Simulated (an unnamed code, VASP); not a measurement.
## SnO2: VASP beside the unnamed code

INCAR

```
  PREC = Accurate
  ENCUT = 520
  EDIFF = 1E-7
  ISMEAR = -1
  SIGMA = 0.02
  LREAL = False
  LASPH = True
  NELM = 60
  ALGO = Normal
  ISIF = 2
  LWAVE = False
  LCHARG = False
  LDIPOL = True
  IDIPOL = 3
  DIPOL = 0.5 0.5 0.315
  GGA = PE
  NBANDS = 20
```

File KPOINTS:

```
Automatic mesh
0
Gamma
  12 12 1
```

File POSCAR:

```
SnO2
1.0
    3.1889330223      0.0000000000      0.0000000000
   -1.5944665111      2.7616970083      0.0000000000
    0.0000000000      0.0000000000     28.5336526072
Sn O
1 2
Direct
    0.0000000000      0.0000000000      0.3154170314
    0.3333333333      0.6666666667      0.3501534416
    0.6666666667      0.3333333333      0.2806806212
```

Input for the unnamed code:

```yaml
crystal:
  lattice:
    - [3.1889330223, 0.0, 0.0]
    - [-1.5944665111, 2.7616970083, 0.0]
    - [0.0, 0.0, 28.5336526072]
  atoms:
    - { symbol: Sn, position: [0.0, 0.0, 0.3154170314] }
    - { symbol: O, position: [0.3333333333, 0.6666666667, 0.3501534416] }
    - { symbol: O, position: [0.6666666667, 0.3333333333, 0.2806806212] }
  periodic: [true, true, false]
kpoints:
  mp_grid: { grid: [12, 12, 1] }
  band_path:
    path:
      - [0.0, 0.0, 0.0]
      - [0.5, 0.0, 0.0]
      - [0.3333333333, 0.3333333333, 0.0]
      - [0.05, 0.0, 0.0]
      - [0.244792, 0.244792, 0.0]
    npoints: 1
hamiltonian:
  xc: pbe
scf:
  occupations: { method: fermi_dirac, width: 0.02 }
  n_extra_bands: 4
output:
  forces: true
  stress: true
  eigenvalues: true
  write_density: true
  write_potential: true
  elf: true
  volumetric_format: npy
```

Alike in both runs: task single point; functional PBE; k mesh 12 × 12 × 1; occupations fermi-dirac, width 0.02 eV; no spin polarisation.

```csv
,VASP,unnamed code
version,VASP 6.6.1,unnamed code
potentials or method,"VASP PAW PBE potentials, release 64 (Sn_d, O)","plane waves, PAW"
plane-wave cutoff (eV),520,420
valence electrons in the cell,26,26
```

|  | VASP | unnamed code | unnamed code less VASP |
| --- | --- | --- | --- |
| gap on the k mesh at the Fermi level (eV) | 2.85 | 2.87 | +0.023 |
| rms of the force components (eV/Å) | 0.280 | 0.254 | -0.0258 |

Atom by atom the forces differ by 0.026 eV/Å (rms over components). The functional is the same, so the differences come from potentials, cutoffs and numerics. The unnamed code's warnings: xc potential rough in thin density.

How long it took:

- unnamed code: 1.5 s of wall time on 4 threads of an AMD EPYC 9R45 (Zen 5), started by `dft run input.yaml --threads 4 --pin off --max-ram 5529MiB --backend cpu --events-out ev --progress --plain --runs-dir out`.

Each time is that of a single run on a shared host, so it is rough. A time includes anything else that the run computed. The unnamed code was a development build. These times show the scale of the cost.
